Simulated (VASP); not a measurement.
The system is HfC5.

```xyz
6
Lattice="3.7467 0.0000 0.0000 -1.8734 3.2448 0.0000 0.0000 0.0000 7.8726" Properties=species:S:1:pos:R:3 pbc="T T T"
Hf    0.0000    0.0000    0.0000
C     0.0000    0.0000    1.9624
C     0.0000    0.0000    5.9102
C     0.0000    0.0000    3.9363
C     0.0000    2.1632    3.9363
C     1.8734    1.0816    3.9363
```

The cell was generated, and may not be a known phase.

* Program: VASP 6.6.1
* Task: relaxation of cell and atoms
* Functional: PBE
* Potentials or basis: VASP PAW PBE potentials, release 64 (Hf_pv, C)
* Cutoff: 600 eV
* k mesh: 5 × 5 × 2
* Occupations: gaussian, width 0.2 eV
* Spin: no spin polarisation

At the start: pressure -14.8 GPa; volume 15.95 Å³/atom.

Q: Where does the relaxation end?

A: Over 15 steps the energy falls by 989.5 meV/atom and the volume is 13.44 Å³/atom (-15.8 %); space group P6/mmm (No. 191, to 0.1 Å) before and after.

Step by step:
```tsv
step	energy change (eV)	largest force (eV/Å)	pressure (GPa)	volume (Å³)
1	0.0000	5.2008	-14.84	95.71
2	-4.1295	4.6011	-10.59	76.65
3	-4.6969	2.7367	23.30	62.67
4	-5.0880	2.8760	0.25	69.53
5	-5.1646	0.9070	8.92	66.32
6	-5.1797	1.4886	6.46	67.12
7	-5.2091	4.8933	18.90	69.75
8	-5.4172	1.1986	11.93	68.60
9	-5.7814	0.9671	4.58	74.95
10	-5.8640	1.1708	-2.92	83.67
11	-5.8862	1.0537	-0.90	80.91
12	-5.9320	0.5137	-0.77	80.86
13	-5.9336	0.2642	-0.84	80.87
14	-5.9312	0.2994	1.63	80.30
15	-5.9368	0.0293	0.21	80.62
```

Final structure:
```
CELL_PARAMETERS angstrom
3.64070 0.00000 0.00000
-1.82035 3.15294 0.00000
0.00000 0.00000 7.02350
ATOMIC_POSITIONS crystal
Hf 0.00000 0.00000 0.00000
C 0.00000 0.00000 0.30890
C 0.00000 0.00000 0.69110
C 0.00000 0.00000 0.50000
C 0.33333 0.66667 0.50000
C 0.66667 0.33333 0.50000
```

Caveat: the k points lie up to 0.45 Å⁻¹ apart in the final cell, too coarse for converged energies and pressures of a metal; the volume moved by over 15 % at a fixed basis, so the end points are rough.

Run time: the PBE cell relaxation behind this (6 atoms in its input) took 8.6 min on one MPI rank of Intel Xeon (Emerald Rapids). The command was `mpirun -np 1 vasp_std > vasp.out`. The host was shared with other jobs, which can slow a run.
